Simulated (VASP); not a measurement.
Set up this calculation in VASP 6.6.1, as the native input.

* Task: single point
* Functional: PBE
* Potentials or basis: VASP PAW PBE potentials, release 64 (Yb, Ti_sv)
* Cutoff: 520 eV
* k mesh: 4 × 4 × 6
* Occupations: gaussian, width 0.1 eV
* Spin: collinear spin, ferromagnetic start
* Starting moments: [1.0, 1.0, 1.0, 1.0] μB
* Dipole correction: no
* Further INCAR settings: ALGO = Normal; EDIFF = 1e-06; NBANDS = 42

The structure of YbTi3 lies in POSCAR:

```
YbTi3
1.0
    5.4204718647      0.0000000000      0.0000000000
    0.0000000000      5.4204718647      0.0000000000
    0.0000000000      0.0000000000      2.8469141432
Yb Ti
1 3
Direct
    0.0000000000      0.0000000000      0.5000000000
    0.5000000000      0.0000000000      0.5000000000
    0.0000000000      0.5000000000      0.5000000000
    0.5000000000      0.5000000000      0.5000000000
```

The cell was generated, and may not be a known phase.

The input as run:

INCAR

```
PREC = Accurate
ENCUT = 520
EDIFF = 1E-6
ISMEAR = 0
SIGMA = 0.1
LREAL = F
LASPH = T
NELM = 150
ALGO = Normal
ISIF = 2
LWAVE = F
LCHARG = F
ISPIN = 2
MAGMOM = 1 1 1 1
LORBIT = 11
LMAXMIX = 6
GGA = PE
NBANDS = 42
```

KPOINTS

```
Automatic mesh
0
Gamma
  4 4 6
```

Potentials or basis: VASP PAW PBE potentials, release 64 (Yb, Ti_sv).

Launch:

```console
$ cat potpaw_PBE.64/Yb/POTCAR potpaw_PBE.64/Ti_sv/POTCAR > POTCAR
$ mpirun -np 1 vasp_std > vasp.out
```

It gave:

```
Pressure                                              : 6.5 GPa
Net moment                                            : 2.27 μB per cell
Site moments                                          : Yb +0.17; Ti +0.85, -0.08 (each value once) μB
Valence electrons inside the program's atomic spheres : Yb 22.49; Ti 10.31, 10.25 (each value once)
```

Caveat: the k points lie up to 0.37 Å⁻¹ apart.

Run time: 8.1 min on 1 thread of Intel(R) Xeon(R) Platinum 8259CL CPU @ 2.50GHz (Skylake/Cascade Lake) (shared host), peak memory 0.32 GiB.
